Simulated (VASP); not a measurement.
# SbP5 (P-62m) in VASP: a series of runs

Runs on SbP5. Level: PBE. Tasks: single point, relaxation of cell and atoms.

Everything below comes from runs of VASP 6.6.1. Logs are shortened: lines on timing, memory, paths and dates and some standing lists are left out, and cuts for length are marked.

## (1) The cell of the first run

Symmetry: P-62m, No. 189, hexagonal system. The conventional cell has a = 4.983 Å, b = 4.983 Å, c = 5.397 Å, α = 90.00°, β = 90.00°, γ = 120.00°. Sb (site symmetry -62m) has 12 P at 2.88 to 2.99 Å within 3.8 Å. P (site symmetry m2m) has 2 P at 2.23 Å and 2 Sb at 2.99 Å within 3.0 Å. P (site symmetry -6) has 9 P at 2.88 to 3.29 Å and 3 Sb at 2.88 Å within 3.8 Å.

The cell was generated, and may not be a known phase.

## (2) Single point, PBE

INCAR reads:

```
PREC = Accurate
ENCUT = 520
EDIFF = 1E-6
ISMEAR = 0
SIGMA = 0.1
LREAL = False
LASPH = True
NELM = 100
ALGO = Normal
ISIF = 2
LWAVE = False
LCHARG = False
GGA = PE
NBANDS = 24
```

KPOINTS reads:

```
regular mesh
0
Gamma
  6 6 4
```

POSCAR reads:

```
SbP5
1.0
    4.9827455702      0.0000000000      0.0000000000
   -2.4913727851      4.3151842444      0.0000000000
    0.0000000000      0.0000000000      5.3965988584
Sb P
1 5
Direct
    0.0000000000      0.0000000000      0.0000000000
    0.7417635851      0.0000000000      0.5000000000
    0.2582364149      0.2582364149      0.5000000000
    0.0000000000      0.7417635851      0.5000000000
    0.6666666667      0.3333333333      0.0000000000
    0.3333333333      0.6666666667      0.0000000000
```

Potentials or basis: VASP PAW PBE potentials, release 64 (Sb, P).

Started as:

```bash
> cat potpaw_PBE.64/Sb/POTCAR potpaw_PBE.64/P/POTCAR > POTCAR
> mpirun -np 1 vasp_std > vasp.out
```

OUTCAR:

```text
PREC = Accurate
   ENCUT = 520
   EDIFF = 1E-6
   ISMEAR = 0
   LREAL = False
   LASPH = True
   NELM = 100
   ISIF = 2
   GGA = PE

 ion  position               nearest neighbor table
   1  0.000  0.000  0.000-   5 2.88   6 2.88   5 2.88   6 2.88   5 2.88   6 2.88   2 2.99   2 2.99
                             3 2.99   4 2.99   4 2.99   3 2.99
   2  0.742  0.000  0.500-   3 2.23   4 2.23   1 2.99   1 2.99
   3  0.258  0.258  0.500-   2 2.23   4 2.23   1 2.99   1 2.99
   4  0.000  0.742  0.500-   2 2.23   3 2.23   1 2.99   1 2.99
   5  0.667  0.333  0.000-   6 2.88   1 2.88   6 2.88   1 2.88   1 2.88   6 2.88
   6  0.333  0.667  0.000-   1 2.88   5 2.88   5 2.88   1 2.88   1 2.88   5 2.88

  LATTYP: Found a hexagonal cell.
 ALAT       =     4.9827455702
 C/A-ratio  =     1.0830572788

  Lattice vectors:

 A1 = (   4.9827455702,   0.0000000000,   0.0000000000)
 A2 = (  -2.4913727851,   4.3151842444,   0.0000000000)
 A3 = (   0.0000000000,   0.0000000000,   5.3965988584)

Analysis of symmetry for initial positions (statically):
=====================================================================
 Subroutine PRICEL returns:
 Original cell was already a primitive cell.

 Routine SETGRP: Setting up the symmetry group for a
 hexagonal supercell.

 Subroutine GETGRP returns: Found 12 space group operations
 (whereof 12 operations were pure point group operations)
 out of a pool of 24 trial point group operations.

The static configuration has the point symmetry D_3h.

Analysis of symmetry for dynamics (positions and initial velocities):
=====================================================================
 Subroutine PRICEL returns:
 Original cell was already a primitive cell.

 Routine SETGRP: Setting up the symmetry group for a
 hexagonal supercell.

 Subroutine GETGRP returns: Found 12 space group operations
 (whereof 12 operations were pure point group operations)
 out of a pool of 24 trial point group operations.

The dynamic configuration has the point symmetry D_3h.

 Subroutine INISYM returns: Found 12 space group operations
 (whereof 12 operations are pure point group operations),
 and found     1 'primitive' translations

----------------------------------------------------------------------------------------

                                     Primitive cell

  volume of cell :     116.0348

  direct lattice vectors                    reciprocal lattice vectors
     4.982745570  0.000000000  0.000000000     0.200692567  0.115869908  0.000000000
[... 94 lines left out ...]
   IBRION =     -1    ionic relax: 0-MD 1-quasi-New 2-CG
   NFREE  =      0    steps in history (QN), initial steepest desc. (CG)
   ISIF   =      2    stress and relaxation
   ISYM   =      2    0-nonsym 1-usesym 2-fastsym
   POTIM  = 0.5000    time-step for ionic-motion
   TEBEG  =    0.0;   TEEND  =   0.0 temperature during run
   PSTRESS=    0.0 pullay stress
   NELECT =      30.0000    total number of electrons
   NUPDOWN=      -1.0000    fix difference up-down
   EMIN   =  10.00;   EMAX   =-10.00  energy-range for DOS
   EFERMI =   0.00;   METHOD = LEGACY
   ISMEAR =     0;   SIGMA  =   0.10  broadening in eV -4-tet -1-fermi 0-gaus
   EFERMI_NEDOS =   21; number of points for ismear=-14 and -15
   IALGO  =     38    algorithm
   IMIX   =      4    mixing-type and parameters
     AMIX     =   0.40;   BMIX     =  1.00
     AMIX_MAG =   1.60;   BMIX_MAG =  1.00
  volume/ion in A,a.u.               =      19.34       130.51
  Fermi-wavevector in a.u.,A,eV,Ry     =   1.042924  1.970840 14.798918  1.087690
  Thomas-Fermi vector in A             =   2.177610
   LORBIT       =      0    0 simple, 1 ext, 2 COOP (PROOUT), +10 PAW based schemes
   GGA     = PE    functional components
   LHFCALC =     F    Hartree Fock is set to
   AEXX    =    0.0000 exact exchange contribution
   IVDW    =     0    specifies the selected vdW correction
   LEPSILON=     F    determine dielectric tensor
   LRPA    =     F    only Hartree local field effects (RPA)
 non-spin polarized calculation
 Gauss-broadening in eV      SIGMA  =   0.10
  energy-cutoff  :      520.00
  volume of cell :      116.03
 maximum number of plane-waves:      3150
 NGX is ok and might be reduce to    40

 number of electron      29.9999995 magnetization

 Free energy of the ion-electron system (eV)
  ---------------------------------------------------
  ext. energy  EPLUGINS =         0.00000000
  ---------------------------------------------------
  free energy    TOTEN  =       -26.84569556 eV

  energy without entropy =      -26.82673053  energy(sigma->0) =      -26.83621305

 E-fermi :   7.2092     XC(G=0): -10.3569

 val. band max:        7.2083651601   @ k =   0.3333   0.0000   0.5000
 cond. band min:       7.2245052492   @ k =   0.3333   0.0000   0.5000
 fundamental gap:      0.0161400891
 Fermi energy:         7.2091589033

 k-point     1 :       0.0000    0.0000    0.0000
  band No.  band energies     occupation
      1      -7.7505      2.00000
      2      -4.8193      2.00000
      3      -0.8917      2.00000
      4      -0.8917      2.00000
      5      -0.6920      2.00000
      6       0.1377      2.00000
[... 556 lines left out ...]
     23      11.4356      0.00000
     24      11.4356      0.00000

------------------------ aborting loop because EDIFF is reached ----------------------------------------

  FORCE on cell =-STRESS in cart. coord.  units (eV):
  Direction    XX          YY          ZZ          XY          YZ          ZX
  --------------------------------------------------------------------------------------
  -------------------------------------------------------------------------------------
  Total       -0.1784016     -0.1784016     -0.1141312      0.0000000      0.0000000      0.0000000
  in kB       -2.4633219     -2.4633219     -1.5758935      0.0000000      0.0000000      0.0000000
  external PRESSURE =      -2.1675125 kB  Pullay stress =       0.0000000 kB

 VOLUME and BASIS-vectors are now :
 -----------------------------------------------------------------------------
  energy-cutoff  :      520.00
  volume of cell :      116.03
      direct lattice vectors                 reciprocal lattice vectors
     4.982745570  0.000000000  0.000000000     0.200692567  0.115869908  0.000000000
    -2.491372785  4.315184244  0.000000000     0.000000000  0.231739815  0.000000000
     0.000000000  0.000000000  5.396598858     0.000000000  0.000000000  0.185301896

 POSITION                                       TOTAL-FORCE (eV/Angst)
 -----------------------------------------------------------------------------------
      0.00000      0.00000      0.00000         0.000000     -0.000000     -0.000000
      3.69602      0.00000      2.69830         0.079142      0.000000      0.000000
      0.64336      1.11434      2.69830        -0.039571     -0.068539     -0.000000
     -1.84801      3.20085      2.69830        -0.039571      0.068539     -0.000000
      2.49137      1.43839      0.00000         0.000000     -0.000000     -0.000000
     -0.00000      2.87679      0.00000        -0.000000      0.000000     -0.000000
 -----------------------------------------------------------------------------------
    total drift:                                0.000000      0.000000      0.000000

  FREE ENERGIE OF THE ION-ELECTRON SYSTEM (eV)
  ---------------------------------------------------
  free  energy   TOTEN  =       -26.8456955618 eV

  energy  without entropy=      -26.8267305327  energy(sigma->0) =      -26.83621305
```

OSZICAR:

```text
N       E                     dE             d eps       ncg     rms          rms(c)
DAV:   1     0.109019333375E+03    0.10902E+03   -0.11858E+04  1008   0.105E+03
DAV:   2    -0.195221343091E+02   -0.12854E+03   -0.12138E+03  1312   0.172E+02
DAV:   3    -0.270741743439E+02   -0.75520E+01   -0.73307E+01  1328   0.426E+01
DAV:   4    -0.271915427451E+02   -0.11737E+00   -0.11704E+00  1216   0.627E+00
DAV:   5    -0.271938801900E+02   -0.23374E-02   -0.23368E-02  1312   0.851E-01    0.947E+00
DAV:   6    -0.268731131650E+02    0.32077E+00   -0.53206E-01  1216   0.373E+00    0.527E+00
DAV:   7    -0.268474351978E+02    0.25678E-01   -0.30323E-01  1232   0.241E+00    0.161E+00
DAV:   8    -0.268466015496E+02    0.83365E-03   -0.28098E-02  1208   0.843E-01    0.627E-01
DAV:   9    -0.268456789233E+02    0.92263E-03   -0.38967E-03  1160   0.310E-01    0.239E-01
DAV:  10    -0.268456981587E+02   -0.19235E-04   -0.84599E-04  1232   0.138E-01    0.672E-02
DAV:  11    -0.268456927180E+02    0.54408E-05   -0.89278E-05  1232   0.482E-02    0.207E-02
DAV:  12    -0.268456947694E+02   -0.20515E-05   -0.87843E-06  1256   0.161E-02    0.716E-03
DAV:  13    -0.268456955618E+02   -0.79237E-06   -0.14181E-06   768   0.683E-03
   1 F= -.26845696E+02 E0= -.26836213E+02  d E =-.189650E-01
```

stdout:

```text
POSCAR found type information on POSCAR SbP
 POSCAR found :  2 types and       6 ions
 scaLAPACK will be used
 LDA part: xc-table for (Slater+PW92), standard interpolation
 POSCAR, INCAR and KPOINTS ok, starting setup
 FFT: planning ... GRIDC
 FFT: planning ... GRID_SOFT
 FFT: planning ... GRID
 WAVECAR not read
 entering main loop
```

It took 58 s on 1 thread of Intel Xeon Platinum 8375C at 2.90GHz (Ice Lake), shared host; peak memory 0.26 GiB.

What came out:

```
Free energy            : -26.8457 eV
Pressure               : -0.2 GPa
Largest force          : 0.079 eV/Å
Band gap on the k mesh : zero (bands 15 and 16 overlap by 1.84 eV)
```

Forces on the atoms (eV/Å):
```
Sb   0.000  0.000  0.000
P    0.079  0.000  0.000
P   -0.040 -0.069  0.000
P   -0.040  0.069  0.000
P    0.000  0.000  0.000
P    0.000  0.000  0.000
```

Stress tensor (GPa, compression positive):
```
-0.25  0.00  0.00
 0.00 -0.25  0.00
 0.00  0.00 -0.16
```

Caveat: spin-orbit coupling is left out, which moves the levels of the heavy elements.

## (3) Relaxation of cell and atoms, PBE

This run uses another cell than the first one, of 28.95 Å³/atom.

INCAR reads:

```
SYSTEM = SbP5
PREC = Accurate
ENCUT = 600
EDIFF = 1E-7
ISMEAR = 0
SIGMA = 0.1
LREAL = .False.
LASPH = .True.
NELM = 80
ALGO = Normal
ISIF = 3
LWAVE = .False.
LCHARG = .False.
GGA = PE
IBRION = 2
NSW = 90
EDIFFG = -0.04
```

KPOINTS reads:

```
Automatic mesh
0
Gamma
  3 3 4
  0 0 0
```

POSCAR reads:

```
SbP5
1.0
    5.9752985400      0.0000000000      0.0000000000
   -2.9876492700      5.1747603300      0.0000000000
    0.0000000000      0.0000000000      5.6168289400
Sb P
1 5
Direct
    0.0000000000      0.0000000000      0.0000000000
    0.6781055900      0.0000000000      0.5000000000
    0.3218944100      0.3218944100      0.5000000000
    0.0000000000      0.6781055900      0.5000000000
    0.6666666700      0.3333333300      0.0000000000
    0.3333333300      0.6666666700      0.0000000000
```

Potentials or basis: VASP PAW PBE potentials, release 64 (Sb, P).

Started as:

```bash
> cat potpaw_PBE.64/Sb/POTCAR potpaw_PBE.64/P/POTCAR > POTCAR
> mpirun -np 1 vasp_std > vasp.out
```

Run time: 11 min. Hardware: 1 thread of Intel Xeon Platinum 8375C at 2.90GHz (Ice Lake), shared host; peak memory 0.36 GiB.

Results (log left out):

* Free energy: -26.9991 eV
* Relaxed volume: 19.07 Å³/atom
* Relaxed cell: a = 4.967 Å, b = 4.967 Å, c = 5.356 Å, α = 90.00°, β = 90.00°, γ = 120.00°
* Space group after relaxing (to 0.1 Å): P-62m (No. 189)
* Energy gained by relaxing: 1038.2 meV/atom
* Ionic steps: 21
* Pressure after relaxing: 0.0 GPa
* Largest force after relaxing: 0.022 eV/Å
* Band gap on the k mesh: zero (bands 15 and 16 overlap by 1.75 eV)

Forces on the atoms (eV/Å):
```
Sb   0.000  0.000  0.000
P   -0.022  0.000  0.000
P    0.011  0.019  0.000
P    0.011 -0.019  0.000
P    0.000  0.000  0.000
P    0.000  0.000  0.000
```

Stress tensor (GPa, compression positive):
```
-0.09  0.00  0.00
 0.00 -0.09  0.00
 0.00  0.00  0.05
```

Step by step:
```
step  energy change (eV)  largest force (eV/Å)  pressure (GPa)  volume (Å³)
   1              0.0000                0.5102          -14.97       173.68
   2             -5.0000                0.5254           -7.76       114.17
   3             -5.3375                0.3930           -0.36       102.44
   4             -5.3376                0.3673            0.67       101.27
   5             -5.5515                0.5780            2.03        99.60
   6             -5.5626                0.6756            2.59        99.24
   7             -5.5721                0.8205            3.89        98.50
   8             -5.7822                1.0333            0.78       103.29
   9             -5.9313                1.2215           -1.05       108.71
  10             -6.0514                0.5534           -1.67       119.87
  11             -6.0550                0.9570           -1.71       115.86
  12             -6.0828                1.0580            2.63       117.00
  13             -6.1364                0.0191            0.52       116.53
  14             -6.2069                0.0255           -0.69       117.80
  15             -6.2126                0.0119           -1.05       118.19
  16             -6.2128                0.0094           -1.10       118.26
  17             -6.2220                0.2683            0.13       115.88
  18             -6.2220                0.2598            0.09       115.95
  19             -6.2285                0.0646           -0.03       114.65
  20             -6.2286                0.0432           -0.03       114.48
  21             -6.2290                0.0222           -0.04       114.44
```

Final structure:
```cif
data_structure
_symmetry_space_group_name_H-M 'P 1'
_symmetry_Int_Tables_number 1
_cell_length_a 4.9671
_cell_length_b 4.9671
_cell_length_c 5.3562
_cell_angle_alpha 90.000
_cell_angle_beta 90.000
_cell_angle_gamma 120.000
_cell_volume 114.44
loop_
_atom_site_label
_atom_site_type_symbol
_atom_site_fract_x
_atom_site_fract_y
_atom_site_fract_z
_atom_site_occupancy
Sb1 Sb 0.00000 0.00000 0.00000 1
P1 P 0.74095 0.00000 0.50000 1
P2 P 0.25905 0.25905 0.50000 1
P3 P 0.00000 0.74095 0.50000 1
P4 P 0.66667 0.33333 0.00000 1
P5 P 0.33333 0.66667 0.00000 1
```

Levels at points of the mesh, in eV from the Fermi level:
| k point | band 13 | band 14 | band 15 | band 16 | band 17 | band 18 |
| --- | --- | --- | --- | --- | --- | --- |
| (0.00, 0.00, 0.00) | -2.20 | -2.20 | -1.04 | -0.36 | -0.36 | 0.10 |
| (0.00, 0.00, 0.50) | -3.54 | -2.39 | -2.09 | -1.71 | 1.89 | 1.89 |

Caveat: the k points lie up to 0.49 Å⁻¹ apart in the final cell, too coarse for converged energies and pressures of a metal; the volume moved by over 15 % at a fixed basis, so the end points are rough; the highest band is partly filled, so the run has too few bands; spin-orbit coupling is left out, which moves the levels of the heavy elements.

## (4) Relaxation of cell and atoms, PBE

This run uses another cell than the first one, of 18.88 Å³/atom.

INCAR reads:

```
SYSTEM = SbP5
ALGO = Normal ; EDIFF = 1E-7
EDIFFG = -0.04 ; ENCUT = 600
GGA = PE ; IBRION = 2
ISIF = 3 ; ISMEAR = 0
LASPH = .TRUE. ; LCHARG = .FALSE.
LREAL = .FALSE. ; LWAVE = .FALSE.
NELM = 100 ; NSW = 90
PREC = Accurate ; SIGMA = 0.1
```

KPOINTS reads:

```
k-points
0
G
  6 6 4
  0 0 0
```

POSCAR reads:

```
SbP5
1.0
    4.9490174841      0.0000000000      0.0000000000
   -2.4745087421      4.2859748650      0.0000000000
    0.0000000000      0.0000000000      5.3408535499
Sb P
1 5
Direct
    0.0000000000      0.0000000000      0.0000000000
    0.7379134823      0.0000000000      0.5000000000
    0.2620865177      0.2620865177      0.5000000000
    0.0000000000      0.7379134823      0.5000000000
    0.6666666667      0.3333333333      0.0000000000
    0.3333333333      0.6666666667      0.0000000000
```

Started as:

```bash
> cat potpaw_PBE.64/Sb/POTCAR potpaw_PBE.64/P/POTCAR > POTCAR
> mpirun -np 1 vasp_std > vasp.out
```

Wall time 3 min (1 thread of Intel Xeon Platinum 8375C at 2.90GHz (Ice Lake), shared host); peak memory 0.3 GiB.

It converged, with:

| Item | Value |
| --- | --- |
| Free energy | -26.8461 eV |
| Relaxed volume | 19.33 Å³/atom |
| Relaxed cell | a = 4.979 Å, b = 4.979 Å, c = 5.402 Å, α = 90.00°, β = 90.00°, γ = 120.00° |
| Space group after relaxing (to 0.1 Å) | P-62m (No. 189) |
| Energy gained by relaxing | 2.1 meV/atom |
| Ionic steps | 5 |
| Pressure after relaxing | 0.0 GPa |
| Largest force after relaxing | 0.009 eV/Å |
| Band gap on the k mesh | zero (bands 15 and 16 overlap by 1.82 eV) |

Forces on the atoms (eV/Å):
```
Sb   0.000  0.000  0.000
P    0.009  0.000  0.000
P   -0.005 -0.008  0.000
P   -0.005  0.008  0.000
P    0.000  0.000  0.000
P    0.000  0.000  0.000
```

Stress tensor (GPa, compression positive):
```
 0.04  0.00  0.00
 0.00  0.04  0.00
 0.00  0.00 -0.19
```

Step by step:
| step | energy change (eV) | largest force (eV/Å) | pressure (GPa) | volume (Å³) |
| --- | --- | --- | --- | --- |
| 1 | 0.0000 | 0.2246 | 0.56 | 113.29 |
| 2 | -0.0091 | 0.0962 | 0.44 | 114.37 |
| 3 | -0.0120 | 0.0603 | 0.36 | 115.40 |
| 4 | -0.0118 | 0.0846 | -0.46 | 116.66 |
| 5 | -0.0128 | 0.0092 | -0.04 | 116.00 |

Final structure:
```
CELL_PARAMETERS angstrom
4.97949 0.00000 0.00000
-2.48974 4.31236 0.00000
0.00000 0.00000 5.40209
ATOMIC_POSITIONS crystal
Sb 0.00000 0.00000 0.00000
P 0.74222 0.00000 0.50000
P 0.25778 0.25778 0.50000
P 0.00000 0.74222 0.50000
P 0.66667 0.33333 0.00000
P 0.33333 0.66667 0.00000
```

Levels at points of the mesh, in eV from the Fermi level:
| k point | band 12 | band 13 | band 14 | band 15 | band 16 | band 17 | band 18 | band 19 |
| --- | --- | --- | --- | --- | --- | --- | --- | --- |
| (0.00, 0.00, 0.00) | -3.10 | -2.23 | -2.23 | -1.06 | -0.34 | -0.34 | 0.16 | 0.17 |
| (0.50, 0.00, 0.00) | -1.64 | -1.32 | -0.58 | -0.15 | 0.04 | 1.28 | 2.03 | 2.23 |
| (0.00, 0.00, 0.50) | -3.48 | -3.48 | -2.49 | -2.16 | -1.61 | 1.81 | 1.81 | 1.83 |
| (0.50, 0.00, 0.50) | -1.30 | -0.85 | -0.85 | -0.14 | 0.45 | 0.61 | 1.02 | 1.27 |

Caveat: the highest band is partly filled, so the run has too few bands; spin-orbit coupling is left out, which moves the levels of the heavy elements.

## (5) The runs side by side

```tsv
task	cell	k mesh	cutoff (eV)	gap on the mesh (eV)	pressure (GPa)	relaxed volume (Å³/atom)	largest force (eV/Å)
single point	a = 4.983, b = 4.983, c = 5.397 Å, angles 90.0, 90.0, 120.0°, 6 atoms, atomic positions A	6 × 6 × 4	520	none	-0.2	-	0.08
relaxation of cell and atoms	relaxed from a = 5.975, b = 5.975, c = 5.617 Å, angles 90.0, 90.0, 120.0°, 6 atoms, atomic positions B	3 × 3 × 4	600	none	0.0	19.07	0.02
relaxation of cell and atoms	relaxed from a = 4.949, b = 4.949, c = 5.341 Å, angles 90.0, 90.0, 120.0°, 6 atoms, atomic positions C	6 × 6 × 4	600	none	0.0	19.33	0.01
```

Alike in all rows: level PBE; potentials or basis VASP PAW PBE potentials, release 64 (Sb, P); no spin polarisation; smearing gaussian 0.1 eV.

Caveats: some runs use coarse meshes; spin-orbit coupling is left out, which moves the levels of the heavy elements; the highest band is partly filled, so the run has too few bands (at least some runs); the volume moved by over 15 % at a fixed basis, so the end points are rough (at least some runs).

Total energies depend on the potentials used, so only differences within one code and one set of settings carry meaning.

The gap in the log of VASP goes by the Fermi energy; the results here count the filled bands.